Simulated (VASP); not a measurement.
# TePt in VASP: single point with PBE+D3(BJ)

Aim: the single point of TePt with PBE+D3(BJ).

Everything below comes from runs of VASP 6.6.1. Logs are shortened: lines on timing, memory, paths and dates and some standing lists are left out, and cuts for length are marked.

### Step 1. The cell of the first run

The cell holds a slab with vacuum, 8 atoms: a = 3.943 Å, b = 3.943 Å, c = 25.572 Å, α = 90.00°, β = 90.00°, γ = 120.00°.

### Step 2. Single point, PBE+D3(BJ)

Input file INCAR:

```
SYSTEM = TePt
PREC = Accurate
ENCUT = 400
EDIFF = 1E-6
ISMEAR = 0
SIGMA = 0.1
LREAL = .FALSE.
LASPH = .TRUE.
NELM = 120
ALGO = Normal
ISIF = 2
LWAVE = .FALSE.
LCHARG = .TRUE.
LDIPOL = .TRUE.
IDIPOL = 3
DIPOL = 0.5 0.5 0.409
GGA = PE
IVDW = 12
LELF = .TRUE.
LVHAR = .TRUE.
LVACPOTAV = .TRUE.
NBANDS = 42
ISYM = 0
GGA_COMPAT = .FALSE.
NELMDL = -8
```

Input file KPOINTS:

```
Automatic mesh
0
G
  9 9 1
  0 0 0
```

Input file POSCAR:

```
TePt
1.0
    3.9425953958      0.0000000000      0.0000000000
   -1.9712976979      3.4143877696      0.0000000000
    0.0000000000      0.0000000000     25.5723228354
Te Pt
4 4
Direct
    0.0000000000      0.0000000000      0.1759714997
    0.0000000000      0.0000000000      0.3338046947
    0.0000000000      0.5000000000      0.4835759934
    0.0000000000      0.5000000000      0.6414091884
    0.6666666667      0.3333333333      0.2255944503
    0.3333333333      0.6666666667      0.2841817441
   -0.6666666667      0.1666666667      0.5331989440
   -0.3333333333     -0.1666666667      0.5917862378
```

Potentials or basis: VASP PAW PBE potentials, release 64 (Te, Pt).

On the command line:

```
$ cat potpaw_PBE.64/Te/POTCAR potpaw_PBE.64/Pt/POTCAR > POTCAR
$ mpirun -np 1 vasp_std > vasp.out
```

OUTCAR:

```text
SYSTEM = TePt
   PREC = Accurate
   ENCUT = 400
   EDIFF = 1E-6
   ISMEAR = 0
   LREAL = .FALSE.
   LASPH = .TRUE.
   NELM = 120
   ISIF = 2
   GGA = PE
   IVDW = 12
   ISYM = 0
   NELMDL = -8
 IVDW          = 12

 ion  position               nearest neighbor table
   1  0.000  0.000  0.176-   5 2.61   5 2.61   5 2.61   6 3.58   6 3.58   6 3.58
   2  0.000  0.000  0.334-   6 2.61   6 2.61   6 2.61   5 3.58   5 3.58   5 3.58
   3  0.000  0.500  0.484-   7 2.61   7 2.61   7 2.61   8 3.58   8 3.58   8 3.58
   4  0.000  0.500  0.641-   8 2.61   8 2.61   8 2.61   7 3.58   7 3.58   7 3.58
   5  0.667  0.333  0.226-   1 2.61   1 2.61   1 2.61   6 2.73   6 2.73   6 2.73   2 3.58   2 3.58
                             2 3.58
   6  0.333  0.667  0.284-   2 2.61   2 2.61   2 2.61   5 2.73   5 2.73   5 2.73   1 3.58   1 3.58
                             1 3.58
   7  0.333  0.167  0.533-   3 2.61   3 2.61   3 2.61   8 2.73   8 2.73   8 2.73   4 3.58   4 3.58
                             4 3.58
   8  0.667  0.833  0.592-   4 2.61   4 2.61   4 2.61   7 2.73   7 2.73   7 2.73   3 3.58   3 3.58
                             3 3.58

IMPORTANT INFORMATION: All symmetrisations will be switched off!
NOSYMM: (Re-)initialisation of all symmetry stuff for point group C_1.

----------------------------------------------------------------------------------------

                                     Primitive cell

  volume of cell :     344.2431

  direct lattice vectors                    reciprocal lattice vectors
     3.942595396  0.000000000  0.000000000     0.253640026  0.146439137  0.000000000
    -1.971297698  3.414387770  0.000000000     0.000000000  0.292878275  0.000000000
     0.000000000  0.000000000 25.572322835     0.000000000  0.000000000  0.039104778

  length of vectors
     3.942595396  3.942595396 25.572322835     0.292878275  0.292878275  0.039104778

  position of ions in fractional coordinates (direct lattice)
     0.000000000  0.000000000  0.175971500
     0.000000000  0.000000000  0.333804695
     0.000000000  0.500000000  0.483575993
     0.000000000  0.500000000  0.641409188
     0.666666667  0.333333333  0.225594450
     0.333333333  0.666666667  0.284181744
     0.333333333  0.166666667  0.533198944
     0.666666667  0.833333333  0.591786238

  ion indices of the primitive-cell ions
   primitive index   ion index
                 1           1
                 2           2
                 3           3
                 4           4
                 5           5
                 6           6
                 7           7
                 8           8

----------------------------------------------------------------------------------------

 KPOINTS: Automatic mesh

Automatic generation of k-mesh.
 Grid dimensions read from file:
 generate k-points for:    9    9    1

 Generating k-lattice:

  Cartesian coordinates                     Fractional coordinates (reciprocal lattice)
     0.028182225  0.016271015  0.000000000     0.111111111  0.000000000  0.000000000
     0.000000000  0.032542031  0.000000000     0.000000000  0.111111111  0.000000000
     0.000000000  0.000000000  0.039104778     0.000000000  0.000000000  1.000000000

  Length of vectors
     0.032542031  0.032542031  0.039104778

  Shift w.r.t. Gamma in fractional coordinates (k-lattice)
     0.000000000  0.000000000  0.000000000

 Subroutine IBZKPT returns following result:
 ===========================================

 Found     41 irreducible k-points:

 Following reciprocal coordinates:
            Coordinates               Weight
  0.000000  0.000000  0.000000      1.000000
  0.111111  0.000000  0.000000      2.000000
  0.000000  0.111111  0.000000      2.000000
 -0.111111  0.111111  0.000000      2.000000
  0.222222  0.000000  0.000000      2.000000
  0.000000  0.222222  0.000000      2.000000
[... 16 lines left out ...]
  0.333333  0.111111  0.000000      2.000000
 -0.111111  0.444444  0.000000      2.000000
 [... further k-points ...]
   k-points           NKPTS =     41   k-points in BZ     NKDIM =     41   number of bands    NBANDS=     42
   number of dos      NEDOS =    301   number of ions     NIONS =      8
   total plane-waves  NPLWV = 131712
   dimension x,y,z NGX =    28 NGY =   28 NGZ =  168
   dimension x,y,z NGXF=    56 NGYF=   56 NGZF=  336
   ions per type =               4   4
   NGX,Y,Z   is equivalent  to a cutoff of  11.81, 11.81, 10.92 a.u.
   NGXF,Y,Z  is equivalent  to a cutoff of  23.61, 23.61, 21.84 a.u.
 SYSTEM =  TePt
   PREC   = accura    normal or accurate (medium, high low for compatibility)
   ISTART =      0    job   : 0-new  1-cont  2-samecut
   ICHARG =      2    charge: 1-file 2-atom 10-const
   ISPIN  =      1    spin polarized calculation?
   LNONCOLLINEAR =      F non collinear calculations
   LSORBIT =      F    spin-orbit coupling
   LASPH  =      T    aspherical Exc in radial PAW
   ENCUT  =  400.0 eV  29.40 Ry    5.42 a.u.   6.43  6.43 41.70*2*pi/ulx,y,z
   NELM   =    120;   NELMIN=  2; NELMDL= -8     # of ELM steps
   EDIFF  = 0.1E-05   stopping-criterion for ELM
   LREAL  =      F    real-space projection
   EDIFFG = 0.1E-04   stopping-criterion for IOM
   NSW    =      0    number of steps for IOM
   IBRION =     -1    ionic relax: 0-MD 1-quasi-New 2-CG
   NFREE  =      0    steps in history (QN), initial steepest desc. (CG)
   ISIF   =      2    stress and relaxation
   ISYM   =      0    0-nonsym 1-usesym 2-fastsym
   POTIM  = 0.5000    time-step for ionic-motion
   TEBEG  =    0.0;   TEEND  =   0.0 temperature during run
   PSTRESS=    0.0 pullay stress
   NELECT =      64.0000    total number of electrons
   NUPDOWN=      -1.0000    fix difference up-down
   EMIN   =  10.00;   EMAX   =-10.00  energy-range for DOS
   EFERMI =   0.00;   METHOD = LEGACY
   ISMEAR =     0;   SIGMA  =   0.10  broadening in eV -4-tet -1-fermi 0-gaus
   EFERMI_NEDOS =   21; number of points for ismear=-14 and -15
   IALGO  =     38    algorithm
   IMIX   =      4    mixing-type and parameters
     AMIX     =   0.40;   BMIX     =  1.00
     AMIX_MAG =   1.60;   BMIX_MAG =  1.00
  volume/ion in A,a.u.               =      43.03       290.38
  Fermi-wavevector in a.u.,A,eV,Ry     =   0.934358  1.765680 11.878212  0.873024
  Thomas-Fermi vector in A             =   2.061154
   LORBIT       =      0    0 simple, 1 ext, 2 COOP (PROOUT), +10 PAW based schemes
   GGA     = PE    functional components
   LHFCALC =     F    Hartree Fock is set to
   AEXX    =    0.0000 exact exchange contribution
   IVDW    =    12    specifies the selected vdW correction
   LEPSILON=     F    determine dielectric tensor
   LRPA    =     F    only Hartree local field effects (RPA)
 non-spin polarized calculation
 Gauss-broadening in eV      SIGMA  =   0.10
  energy-cutoff  :      400.00
  volume of cell :      344.24
 maximum number of plane-waves:      6301
 NGX is ok and might be reduce to    28
   NGX = 13   NGY = 13   NGZ = 83

 dipolmoment           0.000000      0.000000     -0.000014 electrons x Angstroem

 number of electron      64.0000005 magnetization

 dipolmoment           0.000000      0.000000      0.000002 electrons x Angstroem

 Free energy of the ion-electron system (eV)
  ---------------------------------------------------
  ext. energy  EPLUGINS =         0.00000000
  ---------------------------------------------------
  free energy    TOTEN  =       -39.35816903 eV

  energy without entropy =      -39.33607051  energy(sigma->0) =      -39.34711977

 E-fermi :   2.2201     XC(G=0):  -6.4306

 val. band max:        2.1960965001   @ k =  -0.3333   0.4444   0.0000
 cond. band min:       2.2432339830   @ k =  -0.3333   0.3333   0.0000
 fundamental gap:      0.0471374829
 Fermi energy:         2.2201041945

 k-point     1 :       0.0000    0.0000    0.0000
  band No.  band energies     occupation
      1     -10.4855      2.00000
      2     -10.4296      2.00000
      3      -9.8449      2.00000
      4      -9.7682      2.00000
      5      -3.6422      2.00000
      6      -3.3473      2.00000
[... 34 lines left out ...]
     41       6.9219      0.00000
     42       7.1088      0.00000

 k-point     2 :       0.1111    0.0000    0.0000
  band No.  band energies     occupation
      1     -10.3656      2.00000
      2     -10.3092      2.00000
      3      -9.7726      2.00000
      4      -9.6979      2.00000
      5      -3.5773      2.00000
      6      -3.3172      2.00000
[... 34 lines left out ...]
     41       7.7079      0.00000
     42       7.8107      0.00000

 k-point     3 :       0.0000    0.1111    0.0000
  band No.  band energies     occupation
      1     -10.3650      2.00000
      2     -10.3096      2.00000
      3      -9.7719      2.00000
      4      -9.6986      2.00000
      5      -3.5733      2.00000
      6      -3.3218      2.00000
[... 34 lines left out ...]
     41       7.6917      0.00000
     42       7.8441      0.00000

 k-point     4 :      -0.1111    0.1111    0.0000
  band No.  band energies     occupation
      1     -10.3650      2.00000
      2     -10.3096      2.00000
      3      -9.7719      2.00000
      4      -9.6986      2.00000
      5      -3.5733      2.00000
      6      -3.3218      2.00000
[... 844 lines left out ...]
     41       7.3814      0.00000
     42       7.5088      0.00000

 k-point    23 :       0.3333    0.1111    0.0000
  band No.  band energies     occupation
      1      -9.3986      2.00000
      2      -9.3434      2.00000
      3      -9.1478      2.00000
      4      -9.0932      2.00000
      5      -3.9468      2.00000
      6      -3.9219      2.00000
[... 34 lines left out ...]
     41       7.4633      0.00000
     42       7.8340      0.00000

 k-point    24 :      -0.1111    0.4444    0.0000
  band No.  band energies     occupation
      1      -9.3816      2.00000
      2      -9.3554      2.00000
      3      -9.1352      2.00000
      4      -9.1100      2.00000
      5      -3.9461      2.00000
      6      -3.9242      2.00000
[... 34 lines left out ...]
     41       7.6296      0.00000
     42       7.7820      0.00000

 [... further k-points ...]

------------------------ aborting loop because EDIFF is reached ----------------------------------------

 Edisp (eV)   -3.66072

 E8    (eV) :    -1.7274

  FORCE on cell =-STRESS in cart. coord.  units (eV):
  Direction    XX          YY          ZZ          XY          YZ          ZX
  --------------------------------------------------------------------------------------
  -------------------------------------------------------------------------------------
  Total      -0.45733    -0.51455    -1.92221     0.04956     0.00000     0.00001
  in kB      -2.12852    -2.39482    -8.94634     0.23068     0.00002     0.00003
  external pressure =       -4.49 kB  Pullay stress =        0.00 kB

 VOLUME and BASIS-vectors are now :
 -----------------------------------------------------------------------------
  energy-cutoff  :      400.00
  volume of cell :      344.24
      direct lattice vectors                 reciprocal lattice vectors
     3.942595396  0.000000000  0.000000000     0.253640026  0.146439137  0.000000000
    -1.971297698  3.414387770  0.000000000     0.000000000  0.292878275  0.000000000
     0.000000000  0.000000000 25.572322835     0.000000000  0.000000000  0.039104778

 POSITION                                       TOTAL-FORCE (eV/Angst)
 -----------------------------------------------------------------------------------
      0.00000      0.00000      4.50000         0.004610      0.002662      0.061856
      0.00000      0.00000      8.53616        -0.005047     -0.002914      0.220522
     -0.98565      1.70719     12.36616        -0.005047     -0.002914     -0.220464
     -0.98565      1.70719     16.40232         0.004610      0.002662     -0.061845
      1.97130      1.13813      5.76897        -0.000860     -0.000497      0.025852
     -0.00000      2.27626      7.26719         0.001296      0.000748     -0.002227
      0.98565      0.56906     13.63514         0.001297      0.000749      0.002597
      0.98565      2.84532     15.13335        -0.000860     -0.000497     -0.026291
 -----------------------------------------------------------------------------------
    total drift:                               -0.001434     -0.000828     -0.000412

  FREE ENERGIE OF THE ION-ELECTRON SYSTEM (eV)
  ---------------------------------------------------
  free  energy   TOTEN  =       -43.0188864064 eV

  energy  without entropy=      -42.9967878904  energy(sigma->0) =      -43.00783715

 vacuum level on the upper side and lower side of the slab         6.788         6.788
```

It took 17 min on 1 thread of Oxide Virtual Turin-like, shared host; peak memory 0.52 GiB.

Results:

* Free energy: -43.0189 eV
* Largest force: 0.221 eV/Å
* Band gap on the k mesh: zero (bands 32 and 33 overlap by 2.10 eV)
* Dispersion energy per atom: -0.458 eV

Forces in eV/Å, atoms in the order of the input:
```
Te   0.005  0.003  0.062
Te  -0.005 -0.003  0.221
Te  -0.005 -0.003 -0.220
Te   0.005  0.003 -0.062
Pt  -0.001  0.000  0.026
Pt   0.001  0.001 -0.002
Pt   0.001  0.001  0.003
Pt  -0.001  0.000 -0.026
```

Caveat: spin-orbit coupling is left out, which moves the levels of the heavy elements.

The gap in the log of VASP goes by the Fermi energy; the results here count the filled bands.